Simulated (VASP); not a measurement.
# Ta4S in VASP: relaxation of the atoms with LDA

Aim: the relaxation of the atoms of Ta4S with LDA.

Everything below comes from runs of VASP 6.6.1. Logs are shortened: lines on timing, memory, paths and dates and some standing lists are left out, and cuts for length are marked.

**1. The cell of the first run**

The cell holds a slab with vacuum, 5 atoms: a = 3.253 Å, b = 3.253 Å, c = 20.213 Å, α = 90.00°, β = 90.00°, γ = 90.00°.

**2. Relaxation of the atoms, LDA**

Contents of INCAR:

```
  ALGO = Fast
  DIPOL = 0.5 0.5 0.357
  EDIFF = 1E-6
  EDIFFG = -0.025
  ENCUT = 520
  GGA = CA
  IBRION = 2
  IDIPOL = 3
  ISIF = 2
  ISMEAR = 0
  LASPH = True
  LCHARG = False
  LDIPOL = True
  LREAL = False
  LWAVE = False
  NELM = 60
  NSW = 50
  PREC = Accurate
  SIGMA = 0.1
```

Contents of KPOINTS:

```
k-points
0
Gamma
  8 8 1
```

Contents of POSCAR:

```
Ta4S
1.0
    3.2528501163      0.0000000000      0.0000000000
    0.0000000000      3.2528501163      0.0000000000
    0.0000000000      0.0000000000     20.2133955625
Ta S
4 1
Selective dynamics
Direct
    0.5000000000      0.5000000000      0.1978885728  F F F
    0.0000000000      0.0000000000      0.2783513062  F F F
    0.5000000000      0.5000000000      0.3580225063  F F F
    0.0000000000      0.0000000000      0.4310703531  T T T
    0.0000000000      0.5000000000      0.5188405054  F F T
```

Potentials or basis: VASP PAW LDA potentials, release 64 (Ta_pv, S).

On the command line:

```
cat potpaw_LDA.64/Ta_pv/POTCAR potpaw_LDA.64/S/POTCAR > POTCAR
mpirun -np 1 vasp_std > vasp.out
```

OUTCAR:

```text
EDIFF = 1E-6
   EDIFFG = -0.025
   ENCUT = 520
   GGA = CA
   IBRION = 2
   ISIF = 2
   ISMEAR = 0
   LASPH = True
   LREAL = False
   NELM = 60
   NSW = 50
   PREC = Accurate

 ion  position               nearest neighbor table
   1  0.500  0.500  0.198-   2 2.82   2 2.82   2 2.82   2 2.82   3 3.24
   2  0.000  0.000  0.278-   3 2.81   3 2.81   3 2.81   3 2.81   1 2.82   1 2.82   1 2.82   1 2.82
                             4 3.09
   3  0.500  0.500  0.358-   4 2.73   4 2.73   4 2.73   4 2.73   2 2.81   2 2.81   2 2.81   2 2.81
                             1 3.24
   4  0.000  0.000  0.431-   5 2.41   5 2.41   3 2.73   3 2.73   3 2.73   3 2.73   2 3.09
   5  0.000  0.500  0.519-   4 2.41   4 2.41

  LATTYP: Found a simple tetragonal cell.
 ALAT       =     3.2528501163
 C/A-ratio  =     6.2140568547

  Lattice vectors:

 A1 = (   3.2528501163,   0.0000000000,   0.0000000000)
 A2 = (   0.0000000000,   3.2528501163,   0.0000000000)
 A3 = (   0.0000000000,   0.0000000000,  20.2133955625)

Analysis of symmetry for initial positions (statically):
=====================================================================
 Subroutine PRICEL returns:
 Original cell was already a primitive cell.

 Routine SETGRP: Setting up the symmetry group for a
 simple tetragonal supercell.

 Subroutine GETGRP returns: Found  4 space group operations
 (whereof  4 operations were pure point group operations)
 out of a pool of 16 trial point group operations.

The static configuration has the point symmetry C_2v.

Analysis of symmetry for dynamics (positions and initial velocities):
=====================================================================
 Subroutine PRICEL returns:
 Original cell was already a primitive cell.

 Routine SETGRP: Setting up the symmetry group for a
 simple tetragonal supercell.

 Subroutine GETGRP returns: Found  4 space group operations
 (whereof  4 operations were pure point group operations)
 out of a pool of 16 trial point group operations.

The dynamic configuration has the point symmetry C_2v.

Analysis of constrained symmetry for selective dynamics:
=====================================================================
 Subroutine PRICEL returns:
 Original cell was already a primitive cell.

 Routine SETGRP: Setting up the symmetry group for a
 simple tetragonal supercell.

 Subroutine GETGRP returns: Found  4 space group operations
 (whereof  4 operations were pure point group operations)
[... 136 lines left out ...]
   LEPSILON=     F    determine dielectric tensor
   LRPA    =     F    only Hartree local field effects (RPA)
 conjugate gradient relaxation of ions
 non-spin polarized calculation
 RMM-DIIS sequential band-by-band and
 Gauss-broadening in eV      SIGMA  =   0.10
  energy-cutoff  :      520.00
  volume of cell :      213.88
 maximum number of plane-waves:      5812
   NGX = 13   NGY = 13   NGZ = 75

 dipolmoment           0.000000      0.000000     -0.087247 electrons x Angstroem

--------------------------------------- Ionic step        1  -------------------------------------------

 number of electron      50.0000008 magnetization

 Free energy of the ion-electron system (eV)
  ---------------------------------------------------
  ext. energy  EPLUGINS =         0.00000000
  ---------------------------------------------------
  free energy    TOTEN  =       -53.83409825 eV

  energy without entropy =      -53.80260948  energy(sigma->0) =      -53.81835387

------------------------ aborting loop because EDIFF is reached ----------------------------------------

  FORCE on cell =-STRESS in cart. coord.  units (eV):
  Direction    XX          YY          ZZ          XY          YZ          ZX
  --------------------------------------------------------------------------------------
  -------------------------------------------------------------------------------------
  Total       -1.5819376     -2.8883893      0.9090996      0.0000000      0.0000000      0.0000000
  in kB      -11.8503872    -21.6370938      6.8101186      0.0000000      0.0000000      0.0000000
  external PRESSURE =      -8.8924541 kB  Pullay stress =       0.0000000 kB
[... 98 lines left out ...]
  FREE ENERGIE OF THE ION-ELECTRON SYSTEM (eV)
  ---------------------------------------------------
  free  energy   TOTEN  =       -53.9827059272 eV

  energy  without entropy=      -53.9533441198  energy(sigma->0) =      -53.96802502

[... ionic steps 4 to 8 ...]

--------------------------------------- Ionic step        9  -------------------------------------------

 number of electron      50.0000007 magnetization

------------------------ aborting loop because EDIFF is reached ----------------------------------------
[... 73 lines left out ...]
--------------------------------------- Ionic step       11  -------------------------------------------

 number of electron      50.0000007 magnetization

 dipolmoment           0.000000      0.000000      0.104166 electrons x Angstroem

 Free energy of the ion-electron system (eV)
  ---------------------------------------------------
  ext. energy  EPLUGINS =         0.00000000
  ---------------------------------------------------
  free energy    TOTEN  =       -54.12396197 eV

  energy without entropy =      -54.10058322  energy(sigma->0) =      -54.11227260

 E-fermi :  -0.4351     XC(G=0):  -6.1643

 val. band max:       -0.4488437335   @ k =   0.1250   0.0000   0.0000
 cond. band min:      -0.3976313893   @ k =   0.0000   0.1250   0.0000
 fundamental gap:      0.0512123441
 Fermi energy:        -0.4350644881

 k-point     1 :       0.0000    0.0000    0.0000
  band No.  band energies     occupation
      1     -35.0923      2.00000
      2     -34.8973      2.00000
      3     -34.8851      2.00000
      4     -34.6551      2.00000
      5     -34.6025      2.00000
      6     -34.5203      2.00000
[... 781 lines left out ...]
     29       1.4885      0.00000
     30       1.9750      0.00000

 [... further k-points ...]

------------------------ aborting loop because EDIFF is reached ----------------------------------------

 vacuum level on the upper side and lower side of the slab       (xc-potential included)         0.858        -1.023

  FORCE on cell =-STRESS in cart. coord.  units (eV):
  Direction    XX          YY          ZZ          XY          YZ          ZX
  --------------------------------------------------------------------------------------
  -------------------------------------------------------------------------------------
  Total       -4.7123648     -5.7313996     -2.4380796      0.0000000      0.0000000      0.0000000
  in kB      -35.3006013    -42.9342513    -18.2637974      0.0000000      0.0000000      0.0000000
  external PRESSURE =     -32.1662167 kB  Pullay stress =       0.0000000 kB
[... 20 lines left out ...]
  FREE ENERGIE OF THE ION-ELECTRON SYSTEM (eV)
  ---------------------------------------------------
  free  energy   TOTEN  =       -54.1239619718 eV

  energy  without entropy=      -54.1005832202  energy(sigma->0) =      -54.11227260

 reached required accuracy - stopping structural energy minimisation

 vacuum level on the upper side and lower side of the slab         5.542         3.612
```

OSZICAR:

```text
N       E                     dE             d eps       ncg     rms          rms(c)
DAV:   1     0.394127974459E+03    0.39413E+03   -0.27773E+04  1908   0.146E+03
DAV:   2    -0.355879734806E+02   -0.42972E+03   -0.42037E+03  1818   0.369E+02
DAV:   3    -0.578523228838E+02   -0.22264E+02   -0.21341E+02  1892   0.715E+01
[... 150 lines left out ...]
DAV:   1    -0.541239585015E+02   -0.31021E-05   -0.92101E-04  1536   0.132E-01    0.210E-02
RMM:   2    -0.541239690886E+02   -0.10587E-04   -0.45639E-05  1461   0.373E-02    0.130E-02
RMM:   3    -0.541239768812E+02   -0.77926E-05   -0.29684E-05  1549   0.210E-02    0.150E-02
RMM:   4    -0.541239618106E+02    0.15071E-04   -0.54898E-06  1118   0.109E-02    0.402E-03
RMM:   5    -0.541239619718E+02   -0.16119E-06   -0.16262E-06   849   0.522E-03
  11 F= -.54123962E+02 E0= -.54112273E+02  d E =-.290036E-04
```

It took 23 min on 1 thread of Oxide Virtual Turin-like, shared host; peak memory 0.28 GiB.

What came out:

```
Free energy               : -54.1240 eV
Energy gained by relaxing : 58.0 meV/atom
Ionic steps               : 11
Band gap on the k mesh    : zero (bands 25 and 26 overlap by 0.63 eV)
```

Step by step:
```tsv
step	energy change (eV)	largest force on free atoms (eV/Å)	pressure (GPa)
1	0.0000	2.4804	-0.89
2	-0.1481	1.1470	-0.60
3	-0.1486	1.0505	-0.64
4	-0.1975	0.8104	-1.17
5	-0.2794	0.2555	-2.67
6	-0.2869	0.2947	-3.23
7	-0.2878	0.2521	-3.15
8	-0.2898	0.0263	-3.20
9	-0.2898	0.0310	-3.19
10	-0.2899	0.0302	-3.23
11	-0.2899	0.0173	-3.22
```

Final structure:
```yaml
crystal:
  lattice:
    - [3.25285, 0.00000, 0.00000]
    - [0.00000, 3.25285, 0.00000]
    - [0.00000, 0.00000, 20.21340]
  atoms:
    - { symbol: Ta, position: [0.50000, 0.50000, 0.19789] }
    - { symbol: Ta, position: [0.00000, 0.00000, 0.27835] }
    - { symbol: Ta, position: [0.50000, 0.50000, 0.35802] }
    - { symbol: Ta, position: [0.00000, 0.00000, 0.44560] }
    - { symbol: S, position: [0.00000, 0.50000, 0.52971] }
```

Levels at points of the mesh, in eV from the Fermi level:
```
           k point  band 21  band 22  band 23  band 24  band 25  band 26  band 27  band 28  band 29  band 30
(0.00, 0.00, 0.00)    -1.19    -0.87    -0.16     0.28     0.38     0.39     0.88     0.97     1.14     2.16
(0.50, 0.00, 0.00)    -1.35    -0.97    -0.88    -0.41     0.32     0.41     0.54     0.90     1.39     1.83
(0.00, 0.50, 0.00)    -1.24    -1.15    -0.90    -0.67     0.12     0.38     0.47     1.24     1.66     2.21
(0.50, 0.50, 0.00)    -1.88    -1.76    -1.39    -0.59    -0.44     0.15     1.61     2.37     2.52     2.57
```

Caveat: spin-orbit coupling is left out, which moves the levels of the heavy elements.

The gap in the log of VASP goes by the Fermi energy; the results here count the filled bands.